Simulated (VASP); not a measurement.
# S (Pm-3m) in VASP: further runs

S is run at these levels: r2SCAN; tasks: single point, relaxation of cell and atoms.

All numbers are computed with VASP 6.6.1; they aren't measurements. Logs are shortened: lines on timing, memory, paths and dates and some standing lists are left out, and cuts for length are marked.

## Step 1: The cell of the first run

The structure is cubic, space group Pm-3m (No. 221). The conventional cell has a = 2.408 Å, b = 2.408 Å, c = 2.408 Å, α = 90.00°, β = 90.00°, γ = 90.00°. Within 3.2 Å of S (site symmetry m-3m) lie 6 S at 2.41 Å.

This isn't the form of S at room conditions, which is orthorhombic, of S8 rings.

## Step 2: Single point, r2SCAN

Input file POSCAR:

```
S
1.0
    2.4077581130      0.0000000000      0.0000000000
    0.0000000000      2.4077581130      0.0000000000
    0.0000000000      0.0000000000      2.4077581130
S
1
Direct
    0.0000000000      0.0000000000      0.0000000000
```

Input file INCAR.step1:

```
PREC = Accurate ; ENCUT = 550
ISMEAR = 0 ; SIGMA = 0.1
LREAL = F ; LASPH = T
NELM = 120 ; NBANDS = 9
GGA = PE ; ALGO = Normal
EDIFF = 1E-5 ; LWAVE = T
LCHARG = F ; GGA_COMPAT = F
```

Input file INCAR.step2:

```
PREC = Accurate ; ENCUT = 550
EDIFF = 1E-6 ; ISMEAR = 0
SIGMA = 0.1 ; LREAL = F
LASPH = T ; NELM = 120
ALGO = Normal ; ISIF = 2
LWAVE = F ; LCHARG = F
METAGGA = R2SCAN ; LMIXTAU = T
NBANDS = 9 ; ISTART = 1
GGA_COMPAT = F
```

Input file KPOINTS:

```
regular mesh
0
Gamma
  8 8 8
```

Potentials or basis: VASP PAW PBE potentials, release 64 (S).

Launch:

```
$ cat potpaw_PBE.64/S/POTCAR > POTCAR
$ cp INCAR.step1 INCAR
$ mpirun -np 1 vasp_std > vasp.out
$ cp INCAR.step2 INCAR
$ mpirun -np 1 vasp_std > vasp.out
```

OUTCAR:

```text
PREC = Accurate
   ENCUT = 550
   EDIFF = 1E-6
   ISMEAR = 0
   LREAL = F
   LASPH = T
   NELM = 120
   ISIF = 2
   METAGGA = R2SCAN
   ISTART = 1

 ion  position               nearest neighbor table
   1  0.000  0.000  0.000-

  LATTYP: Found a simple cubic cell.
 ALAT       =     2.4077581130

  Lattice vectors:

 A1 = (   2.4077581130,   0.0000000000,   0.0000000000)
 A2 = (   0.0000000000,   2.4077581130,   0.0000000000)
 A3 = (   0.0000000000,   0.0000000000,   2.4077581130)

Analysis of symmetry for initial positions (statically):
=====================================================================
 Subroutine PRICEL returns:
 Original cell was already a primitive cell.

 Routine SETGRP: Setting up the symmetry group for a
 simple cubic supercell.

 Subroutine GETGRP returns: Found 48 space group operations
 (whereof 48 operations were pure point group operations)
 out of a pool of 48 trial point group operations.

The static configuration has the point symmetry O_h .

Analysis of symmetry for dynamics (positions and initial velocities):
=====================================================================
 Subroutine PRICEL returns:
 Original cell was already a primitive cell.

 Routine SETGRP: Setting up the symmetry group for a
 simple cubic supercell.

 Subroutine GETGRP returns: Found 48 space group operations
 (whereof 48 operations were pure point group operations)
 out of a pool of 48 trial point group operations.

The dynamic configuration has the point symmetry O_h .

 Subroutine INISYM returns: Found 48 space group operations
 (whereof 48 operations are pure point group operations),
 and found     1 'primitive' translations

----------------------------------------------------------------------------------------

                                     Primitive cell

  volume of cell :      13.9585

  direct lattice vectors                    reciprocal lattice vectors
     2.407758113  0.000000000  0.000000000     0.415324112  0.000000000  0.000000000
     0.000000000  2.407758113  0.000000000     0.000000000  0.415324112  0.000000000
     0.000000000  0.000000000  2.407758113     0.000000000  0.000000000  0.415324112

  length of vectors
     2.407758113  2.407758113  2.407758113     0.415324112  0.415324112  0.415324112

  position of ions in fractional coordinates (direct lattice)
     0.000000000  0.000000000  0.000000000

  ion indices of the primitive-cell ions
   primitive index   ion index
                 1           1

----------------------------------------------------------------------------------------

 KPOINTS: regular mesh

Automatic generation of k-mesh.
 Grid dimensions read from file:
 generate k-points for:    8    8    8

 Generating k-lattice:

  Cartesian coordinates                     Fractional coordinates (reciprocal lattice)
     0.051915514  0.000000000  0.000000000     0.125000000  0.000000000  0.000000000
     0.000000000  0.051915514  0.000000000     0.000000000  0.125000000  0.000000000
     0.000000000  0.000000000  0.051915514     0.000000000  0.000000000  0.125000000

  Length of vectors
     0.051915514  0.051915514  0.051915514

  Shift w.r.t. Gamma in fractional coordinates (k-lattice)
     0.000000000  0.000000000  0.000000000

 Subroutine IBZKPT returns following result:
 ===========================================

 Found     35 irreducible k-points:

 Following reciprocal coordinates:
            Coordinates               Weight
  0.000000  0.000000  0.000000      1.000000
  0.125000  0.000000  0.000000      6.000000
  0.250000  0.000000  0.000000      6.000000
  0.375000  0.000000  0.000000      6.000000
  0.500000  0.000000  0.000000      3.000000
  0.125000  0.125000  0.000000     12.000000
[... 16 lines left out ...]
  0.375000  0.375000  0.125000     24.000000
  0.500000  0.375000  0.125000     24.000000
 [... further k-points ...]
   k-points           NKPTS =     35   k-points in BZ     NKDIM =     35   number of bands    NBANDS=      9
   number of dos      NEDOS =    301   number of ions     NIONS =      1
   total plane-waves  NPLWV =   5832
   dimension x,y,z NGX =    18 NGY =   18 NGZ =   18
   dimension x,y,z NGXF=    36 NGYF=   36 NGZF=   36
   ions per type =               1
   NGX,Y,Z   is equivalent  to a cutoff of  12.43, 12.43, 12.43 a.u.
   NGXF,Y,Z  is equivalent  to a cutoff of  24.86, 24.86, 24.86 a.u.
 SYSTEM =  unknown system
   PREC   = accura    normal or accurate (medium, high low for compatibility)
   ISTART =      1    job   : 0-new  1-cont  2-samecut
   ICHARG =      0    charge: 1-file 2-atom 10-const
   ISPIN  =      1    spin polarized calculation?
   LNONCOLLINEAR =      F non collinear calculations
   LSORBIT =      F    spin-orbit coupling
   LASPH  =      T    aspherical Exc in radial PAW
   ENCUT  =  550.0 eV  40.42 Ry    6.36 a.u.   4.60  4.60  4.60*2*pi/ulx,y,z
   NELM   =    120;   NELMIN=  2; NELMDL=  0     # of ELM steps
   EDIFF  = 0.1E-05   stopping-criterion for ELM
   LREAL  =      F    real-space projection
   EDIFFG = 0.1E-04   stopping-criterion for IOM
   NSW    =      0    number of steps for IOM
   IBRION =     -1    ionic relax: 0-MD 1-quasi-New 2-CG
   NFREE  =      0    steps in history (QN), initial steepest desc. (CG)
   ISIF   =      2    stress and relaxation
   ISYM   =      2    0-nonsym 1-usesym 2-fastsym
   POTIM  = 0.5000    time-step for ionic-motion
   TEBEG  =    0.0;   TEEND  =   0.0 temperature during run
   PSTRESS=    0.0 pullay stress
   NELECT =       6.0000    total number of electrons
   NUPDOWN=      -1.0000    fix difference up-down
   EMIN   =  10.00;   EMAX   =-10.00  energy-range for DOS
   EFERMI =   0.00;   METHOD = LEGACY
   ISMEAR =     0;   SIGMA  =   0.10  broadening in eV -4-tet -1-fermi 0-gaus
   EFERMI_NEDOS =   21; number of points for ismear=-14 and -15
   IALGO  =     38    algorithm
   IMIX   =      4    mixing-type and parameters
     AMIX     =   0.40;   BMIX     =  1.00
     AMIX_MAG =   1.60;   BMIX_MAG =  1.00
  volume/ion in A,a.u.               =      13.96        94.20
  Fermi-wavevector in a.u.,A,eV,Ry     =   1.235508  2.334772 20.769037  1.526481
  Thomas-Fermi vector in A             =   2.370155
   LORBIT       =      0    0 simple, 1 ext, 2 COOP (PROOUT), +10 PAW based schemes
   METAGGA = R2SCAN    functional components
   LHFCALC =     F    Hartree Fock is set to
   AEXX    =    0.0000 exact exchange contribution
   IVDW    =     0    specifies the selected vdW correction
   LEPSILON=     F    determine dielectric tensor
   LRPA    =     F    only Hartree local field effects (RPA)
 non-spin polarized calculation
 Gauss-broadening in eV      SIGMA  =   0.10
  energy-cutoff  :      550.00
  volume of cell :       13.96
 maximum number of plane-waves:       437
   NGX =  9   NGY =  9   NGZ =  9

 number of electron       6.0000000 magnetization

 Free energy of the ion-electron system (eV)
  ---------------------------------------------------
  ext. energy  EPLUGINS =         0.00000000
  ---------------------------------------------------
  free energy    TOTEN  =        -7.09196793 eV

  energy without entropy =       -7.08694668  energy(sigma->0) =       -7.08945731

 E-fermi :  10.2857     XC(G=0): -12.2522

 val. band max:       10.2626453795   @ k =   0.2500   0.1250   0.0000
 cond. band min:      10.3086336276   @ k =   0.5000   0.3750   0.2500
 fundamental gap:      0.0459882481
 Fermi energy:        10.2856552851

 k-point     1 :       0.0000    0.0000    0.0000
  band No.  band energies     occupation
      1     -10.0779      2.00000
      2      12.2621      0.00000
      3      12.2621      0.00000
      4      12.2621      0.00000
      5      17.0646      0.00000
      6      17.0646      0.00000
      7      23.3011      0.00000
      8      35.0079      0.00000
      9      35.0079      0.00000

 k-point     2 :       0.1250    0.0000    0.0000
  band No.  band energies     occupation
      1      -9.7224      2.00000
      2       9.0931      2.00000
      3      12.5177      0.00000
      4      12.5177      0.00000
      5      17.3456      0.00000
      6      19.7934      0.00000
      7      24.5653      0.00000
      8      32.6816      0.00000
      9      32.6816      0.00000

 k-point     3 :       0.2500    0.0000    0.0000
  band No.  band energies     occupation
      1      -8.6942      2.00000
      2       4.7883      2.00000
      3      13.2186      0.00000
      4      13.2186      0.00000
      5      18.1107      0.00000
      6      22.3453      0.00000
      7      28.1645      0.00000
      8      29.0132      0.00000
      9      29.0132      0.00000

 k-point     4 :       0.3750    0.0000    0.0000
  band No.  band energies     occupation
      1      -7.1955      2.00000
      2       1.2042      2.00000
      3      14.0983      0.00000
      4      14.0983      0.00000
      5      19.0576      0.00000
      6      24.5088      0.00000
      7      26.1375      0.00000
      8      26.1375      0.00000
      9      29.1678      0.00000
[... 205 lines left out ...]
 k-point    22 :       0.5000    0.2500    0.1250
  band No.  band energies     occupation
      1      -4.4390      2.00000
      2       0.9982      2.00000
      3       8.0230      2.00000
      4      13.1286      0.00000
      5      16.6651      0.00000
      6      22.3192      0.00000
      7      26.4055      0.00000
      8      28.2149      0.00000
      9      33.4883      0.00000

 k-point    23 :       0.3750    0.3750    0.1250
  band No.  band energies     occupation
      1      -3.9206      2.00000
      2       3.5379      2.00000
      3       4.2644      2.00000
      4      13.4641      0.00000
      5      14.6972      0.00000
      6      24.3717      0.00000
      7      24.8590      0.00000
      8      27.6213      0.00000
      9      35.0643      0.00000

 k-point    24 :       0.5000    0.3750    0.1250
  band No.  band energies     occupation
      1      -2.8684      2.00000
      2       2.1560      2.00000
      3       4.5741      2.00000
      4      13.2492      0.00000
      5      14.0261      0.00000
      6      23.4687      0.00000
      7      25.2285      0.00000
      8      28.2380      0.00000
      9      34.2051      0.00000

 [... further k-points ...]

------------------------ aborting loop because EDIFF is reached ----------------------------------------

  FORCE on cell =-STRESS in cart. coord.  units (eV):
  Direction    XX          YY          ZZ          XY          YZ          ZX
  --------------------------------------------------------------------------------------
  -------------------------------------------------------------------------------------
  Total        2.3182023      2.3182023      2.3182023     -0.0000000      0.0000000     -0.0000000
  in kB      266.0868111    266.0868111    266.0868111     -0.0000000      0.0000000     -0.0000000
  external PRESSURE =     266.0868111 kB  Pullay stress =       0.0000000 kB

 VOLUME and BASIS-vectors are now :
 -----------------------------------------------------------------------------
  energy-cutoff  :      550.00
  volume of cell :       13.96
      direct lattice vectors                 reciprocal lattice vectors
     2.407758113  0.000000000  0.000000000     0.415324112  0.000000000  0.000000000
     0.000000000  2.407758113  0.000000000     0.000000000  0.415324112  0.000000000
     0.000000000  0.000000000  2.407758113     0.000000000  0.000000000  0.415324112

 POSITION                                       TOTAL-FORCE (eV/Angst)
 -----------------------------------------------------------------------------------
      0.00000      0.00000      0.00000         0.000000      0.000000      0.000000
 -----------------------------------------------------------------------------------
    total drift:                               -0.000000      0.000000      0.000000

  FREE ENERGIE OF THE ION-ELECTRON SYSTEM (eV)
  ---------------------------------------------------
  free  energy   TOTEN  =        -7.0919679310 eV

  energy  without entropy=       -7.0869466839  energy(sigma->0) =       -7.08945731
```

Wall time 13 s (1 thread of Intel Xeon 8481C, shared host); peak memory 0.11 GiB.

What came out:

```yaml
Free_energy: -7.0920 eV
Pressure: 26.6 GPa
Band_gap_on_the_k_mesh: zero (bands 3 and 4 overlap by 9.36 eV)
```

Levels at points of the mesh, in eV from the Fermi level:
| k point | band 1 | band 2 | band 3 | band 4 | band 5 | band 6 | band 7 |
| --- | --- | --- | --- | --- | --- | --- | --- |
| (0.00, 0.00, 0.00) | -20.36 | 1.98 | 1.98 | 1.98 | 6.78 | 6.78 | 13.02 |
| (0.50, 0.00, 0.00) | -16.49 | -10.78 | 4.26 | 4.26 | 9.25 | 14.72 | 14.72 |
| (0.50, 0.50, 0.00) | -12.40 | -7.78 | -7.78 | 1.20 | 6.34 | 16.01 | 17.16 |
| (0.50, 0.50, 0.50) | -7.70 | -5.10 | -5.10 | -5.10 | 4.91 | 4.91 | 4.91 |

Caveat: the cell stands under pressure; the PAW data sets were made with another functional, which shifts forces and pressure a little.

## Step 3: Relaxation of cell and atoms, r2SCAN

POSCAR is that of step 2.

Input file INCAR.step1:

```
SYSTEM = S
PREC = Accurate
ENCUT = 550
ISMEAR = 0
SIGMA = 0.1
LREAL = .False.
LASPH = .True.
NELM = 120
GGA = PE
ALGO = Normal
EDIFF = 1E-5
LWAVE = .True.
LCHARG = .False.
GGA_COMPAT = .False.
IBRION = 2
ISIF = 3
EDIFFG = -0.005
NELMIN = 4
NSW = 100
```

Input file INCAR.step2:

```
SYSTEM = S
PREC = Accurate
ENCUT = 550
EDIFF = 1E-7
ISMEAR = 0
SIGMA = 0.1
LREAL = .False.
LASPH = .True.
NELM = 120
ALGO = Normal
ISIF = 3
LWAVE = .False.
LCHARG = .False.
METAGGA = R2SCAN
LMIXTAU = .True.
IBRION = 2
NSW = 80
EDIFFG = -0.05
ISTART = 1
GGA_COMPAT = .False.
NELMIN = 4
```

Input file KPOINTS:

```
Automatic mesh
0
Gamma
  8 8 8
  0 0 0
```

Potentials or basis: VASP PAW PBE potentials, release 64 (S).

Launch:

```
$ cat potpaw_PBE.64/S/POTCAR > POTCAR
$ cp INCAR.step1 INCAR
$ mpirun -np 1 vasp_std > vasp.out
$ cp INCAR.step2 INCAR
$ mpirun -np 1 vasp_std > vasp.out
```

Wall time 39 s (1 thread of Intel Xeon 8481C, shared host); peak memory 0.12 GiB.

Results (log left out):

```
Free energy                           : -7.3262 eV
Relaxed volume                        : 17.22 Å³/atom
Relaxed cell                          : a = 2.582 Å, b = 2.582 Å, c = 2.582 Å, α = 90.00°, β = 90.00°, γ = 90.00°
Space group after relaxing (to 0.1 Å) : Pm-3m (No. 221)
Energy gained by relaxing             : 234.3 meV/atom
Ionic steps                           : 3
Pressure after relaxing               : -0.1 GPa
Band gap on the k mesh                : zero (bands 3 and 4 overlap by 7.23 eV)
```

Step by step:
| step | energy change (eV) | largest force (eV/Å) | pressure (GPa) | volume (Å³) |
| --- | --- | --- | --- | --- |
| 1 | 0.0000 | 0.0000 | 26.62 | 13.96 |
| 2 | -0.1800 | 0.0000 | -7.94 | 19.19 |
| 3 | -0.2343 | 0.0000 | -0.13 | 17.22 |

Final structure:
```
S
1.0
     2.58213    0.00000    0.00000
     0.00000    2.58213    0.00000
     0.00000    0.00000    2.58213
S
1
Cartesian
  0.0000 0.0000 0.0000
```

Levels at points of the mesh, in eV from the Fermi level:
```csv
k point,band 1,band 2,band 3,band 4,band 5,band 6
"(0.00, 0.00, 0.00)",-17.86,1.50,1.50,1.50,7.69,7.69
"(0.50, 0.00, 0.00)",-15.00,-8.45,3.11,3.11,9.76,14.44
"(0.50, 0.50, 0.00)",-12.08,-6.13,-6.13,2.93,4.55,14.58
"(0.50, 0.50, 0.50)",-8.96,-4.12,-4.12,-4.12,6.13,6.13
```

Caveat: the volume moved by over 15 % at a fixed basis, so the end points are rough; the PAW data sets were made with another functional, which shifts forces and pressure a little.

## Step 4: Single point, r2SCAN

This run uses another cell than the first one, of 17.27 Å³/atom.

Input file POSCAR:

```
S
1.0
    2.5848680421      0.0000000000      0.0000000000
    0.0000000000      2.5848680421      0.0000000000
    0.0000000000      0.0000000000      2.5848680421
S
1
Direct
    0.0000000000      0.0000000000      0.0000000000
```

Edit INCAR.step1 of step 3 so:

```diff
@@ -8,2 +8,3 @@
 NELM = 120
+NBANDS = 9
 GGA = PE
@@ -14,6 +15 @@
 GGA_COMPAT = .False.
-IBRION = 2
-ISIF = 3
-EDIFFG = -0.005
-NELMIN = 4
-NSW = 100
```

Input file INCAR.step2:

```
SYSTEM = S
PREC = Accurate
ENCUT = 550
EDIFF = 1E-6
ISMEAR = 0
SIGMA = 0.1
LREAL = .False.
LASPH = .True.
NELM = 120
ALGO = Normal
ISIF = 2
LWAVE = .False.
LCHARG = .False.
METAGGA = R2SCAN
LMIXTAU = .True.
NBANDS = 9
ISTART = 1
GGA_COMPAT = .False.
```

KPOINTS is that of step 3.

Launch:

```
$ cat potpaw_PBE.64/S/POTCAR > POTCAR
$ cp INCAR.step1 INCAR
$ mpirun -np 1 vasp_std > vasp.out
$ cp INCAR.step2 INCAR
$ mpirun -np 1 vasp_std > vasp.out
```

Wall time 11 s (1 thread of Intel Xeon 8481C, shared host); peak memory 0.12 GiB.

Results (log left out):

```yaml
Free_energy: -7.3277 eV
Pressure: -0.4 GPa
Band_gap_on_the_k_mesh: zero (bands 3 and 4 overlap by 7.20 eV)
```

Levels at points of the mesh, in eV from the Fermi level:
| k point | band 1 | band 2 | band 3 | band 4 | band 5 | band 6 | band 7 | band 8 |
| --- | --- | --- | --- | --- | --- | --- | --- | --- |
| (0.00, 0.00, 0.00) | -17.83 | 1.49 | 1.49 | 1.49 | 7.70 | 7.70 | 11.07 | 22.63 |
| (0.50, 0.00, 0.00) | -14.98 | -8.42 | 3.10 | 3.10 | 9.77 | 14.43 | 14.43 | 14.46 |
| (0.50, 0.50, 0.00) | -12.08 | -6.11 | -6.11 | 2.95 | 4.53 | 14.56 | 16.46 | 16.46 |
| (0.50, 0.50, 0.50) | -8.98 | -4.10 | -4.10 | -4.10 | 6.14 | 6.14 | 6.14 | 12.53 |

Caveat: the PAW data sets were made with another functional, which shifts forces and pressure a little.

## Step 5: Summary

```tsv
task	cell	gap on the mesh (eV)	pressure (GPa)
single point	a = 2.408 Å, 1 atom	none	26.6
relaxation of cell and atoms	relaxed from a = 2.408 Å, 1 atom	none	-0.1
single point	a = 2.585 Å, 1 atom	none	-0.4
```

Alike in all rows: level r2SCAN; potentials or basis VASP PAW PBE potentials, release 64 (S); no spin polarisation; k mesh 8 × 8 × 8; cutoff (eV) 550; smearing gaussian 0.1 eV.

Caveats: the PAW data sets were made with another functional, which shifts forces and pressure a little; the cell stands under pressure (at least some runs); the volume moved by over 15 % at a fixed basis, so the end points are rough (at least some runs).

Absolute energies hang on the potentials; compare differences alone.

The gap in the log of VASP goes by the Fermi energy; the results here count the filled bands.